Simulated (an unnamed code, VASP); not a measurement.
**Cu in VASP and in the unnamed code**

Contents of POSCAR:

```
Cu
1.0
    0.0000000000      1.8346125000      1.8617250000
    1.8346125000      0.0000000000      1.8617250000
    1.8346125000      1.8346125000      0.0000000000
Cu
1
Direct
    0.0000000000      0.0000000000      0.0000000000
```

INCAR.step1

```
SYSTEM = Cu
PREC = Accurate
ENCUT = 520
ISMEAR = 0
SIGMA = 0.15
LREAL = .FALSE.
LASPH = .TRUE.
NELM = 60
NBANDS = 12
GGA = PE
ALGO = Normal
EDIFF = 1E-4
LWAVE = .TRUE.
LCHARG = .FALSE.
```

The input INCAR.step2:

```
SYSTEM = Cu
PREC = Accurate
ENCUT = 520
EDIFF = 1E-6
ISMEAR = 0
SIGMA = 0.15
LREAL = .FALSE.
LASPH = .TRUE.
NELM = 60
ALGO = Normal
ISIF = 2
LWAVE = .FALSE.
LCHARG = .FALSE.
METAGGA = R2SCAN
LMIXTAU = .TRUE.
NBANDS = 12
ISTART = 1
```

KPOINTS

```
regular mesh
0
G
  22 22 22
  0 0 0
```

Input for the unnamed code:

```yaml
crystal:
  lattice:
    - [0.0, 1.8346125, 1.861725]
    - [1.8346125, 0.0, 1.861725]
    - [1.8346125, 1.8346125, 0.0]
  atoms:
    - { symbol: Cu, position: [0.0, 0.0, 0.0] }
basis:
  ecutwfc: 500
kpoints:
  mp_grid: { grid: [22, 22, 22] }
hamiltonian:
  xc: r2scan
scf:
  occupations: { method: gaussian, width: 0.15 }
output:
  forces: true
  stress: true
  eigenvalues: true
```

Change from the starting cell: strain +0.015 along x and y, +0.030 along z, atoms carried along.

Alike in both runs: task single point; functional r2SCAN; k mesh 22 × 22 × 22; occupations gaussian, width 0.15 eV; no spin polarisation.

```csv
,VASP,unnamed code
version,VASP 6.6.1,unnamed code
potentials or method,"VASP PAW PBE potentials, release 64 (Cu)","scalar-relativistic, plane waves, PAW"
plane-wave cutoff (eV),520,500
valence electrons in the cell,11,19
```

|  | VASP | unnamed code | unnamed code less VASP |
| --- | --- | --- | --- |
| gap on the k mesh at the Fermi level (eV) | none | none | - |
| pressure (GPa) | -11.3 | -11.8 | -0.53 |
| traceless stress, the component that is largest in VASP (GPa) | -0.47 | -0.48 | -0.010 |

VASP's potentials were made for PBE, not for r2SCAN. A gap of «none» marks a metal or a gap that the smearing closes. The functional is the same, so the differences come from potentials, cutoffs and numerics. VASP's potentials hold 11 valence electrons a cell and the unnamed code's 19, so a difference there can come from the potentials and not from the codes.

How long it took:

- unnamed code: 34 s of wall time on 1 thread of an Intel Xeon at 2.5 GHz (Skylake/Cascade Lake), started by `dft run input.yaml --threads 1 --pin off --max-ram 2560MiB --backend cpu --events-out ev --progress --plain --runs-dir out`.

Each time is that of a single run on a shared host, so it is rough. A time includes anything else that the run computed. The unnamed code was a development build.
